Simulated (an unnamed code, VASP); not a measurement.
## Two plane-wave programs on Si4O7

The input INCAR:

```
ALGO = Normal ; EDIFF = 1E-6
ENCUT = 520 ; GGA = PE
ISIF = 2 ; ISMEAR = 0
LASPH = T ; LCHARG = F
LREAL = F ; LWAVE = F
NBANDS = 40 ; NELM = 80
PREC = Accurate ; SIGMA = 0.05
```

File KPOINTS:

```
k-points
0
Gamma
  6 6 6
```

POSCAR

```
Si4O7
1.0
    0.0000000000      4.2357990674     -2.6899428419
    0.0000000000     -4.2357990674     -2.6899428419
   -4.2357990674      0.0000000000      2.6899428419
Si O
4 7
Direct
    0.2500000000      0.7500000000      0.5000000000
    0.7500000000      0.2500000000      0.5000000000
    0.0000000000      0.0000000000      1.0000000000
    0.5000000000      0.5000000000      1.0000000000
    1.0000000000      0.3069827092      0.3069827092
    0.5569827092      0.7500000000      0.8069827092
    0.0569827092      0.2500000000      0.8069827092
    0.0000000000      0.6930172908      0.6930172908
    0.4791330169      0.1447629681      0.6238959850
    0.9430172908      0.7500000000      0.1930172908
    0.4430172908      0.2500000000      0.1930172908
```

Input for the unnamed code:

```yaml
crystal:
  lattice:
    - [0.0, 4.2357990674, -2.6899428419]
    - [0.0, -4.2357990674, -2.6899428419]
    - [-4.2357990674, 0.0, 2.6899428419]
  atoms:
    - { symbol: Si, position: [0.25, 0.75, 0.5] }
    - { symbol: Si, position: [0.75, 0.25, 0.5] }
    - { symbol: Si, position: [0.0, 0.0, 1.0] }
    - { symbol: Si, position: [0.5, 0.5, 1.0] }
    - { symbol: O, position: [1.0, 0.3069827092, 0.3069827092] }
    - { symbol: O, position: [0.5569827092, 0.75, 0.8069827092] }
    - { symbol: O, position: [0.0569827092, 0.25, 0.8069827092] }
    - { symbol: O, position: [0.0, 0.6930172908, 0.6930172908] }
    - { symbol: O, position: [0.4791330169, 0.1447629681, 0.623895985] }
    - { symbol: O, position: [0.9430172908, 0.75, 0.1930172908] }
    - { symbol: O, position: [0.4430172908, 0.25, 0.1930172908] }
basis:
  ecutwfc: 420
kpoints:
  mp_grid: { grid: [6, 6, 6] }
hamiltonian:
  xc: pbe
  pseudopotentials: { kind: paw, paw: { folder: soft_1 } }
scf:
  occupations: { method: gaussian, width: 0.05 }
output:
  forces: true
  stress: true
  eigenvalues: true
  write_density: true
  write_potential: true
  elf: true
  volumetric_format: npy
```

Change from the starting cell: O vacancy; atom 9 moved 0.125 of the way to it and -0.125 Å across, host rigid.

Alike in both runs: task single point; functional PBE; k mesh 6 × 6 × 6; occupations gaussian, width 0.05 eV; no spin polarisation.

|  | VASP | unnamed code |
| --- | --- | --- |
| version | VASP 6.6.1 | unnamed code |
| potentials or method | VASP PAW PBE potentials, release 64 (Si, O) | scalar-relativistic, plane waves, PAW |
| plane-wave cutoff (eV) | 520 | 420 |
| valence electrons in the cell | 58 | 58 |

The unnamed code gave:

```
gap on the k mesh at the Fermi level (eV)                     : 1.51
least direct gap on the mesh (eV)                             : 1.93
pressure (GPa)                                                : 4.9
traceless stress, the component that is largest in VASP (GPa) : 3.55
rms of the force components (eV/Å)                            : 1.511
```

Which values does VASP return?

gap on the k mesh at the Fermi level (eV): 1.50; least direct gap on the mesh (eV): 1.92; pressure (GPa): 5.2; traceless stress, the component that is largest in VASP (GPa): 4.10; rms of the force components (eV/Å): 1.521.

Atom by atom the forces differ by 0.016 eV/Å (rms over components). The functional is the same, so the differences come from potentials, cutoffs and numerics.

Cost of the runs:

- unnamed code: 11 s of wall time on 4 threads of an Arm Neoverse V1, started by `dft run input.yaml --threads 4 --pin off --max-ram 8192MiB --backend cpu --events-out ev --progress --plain --runs-dir out`.

Each time is that of a single run on a host shared with other jobs, which can slow it. A run may also have computed things that aren't shown. The unnamed code was a development build.
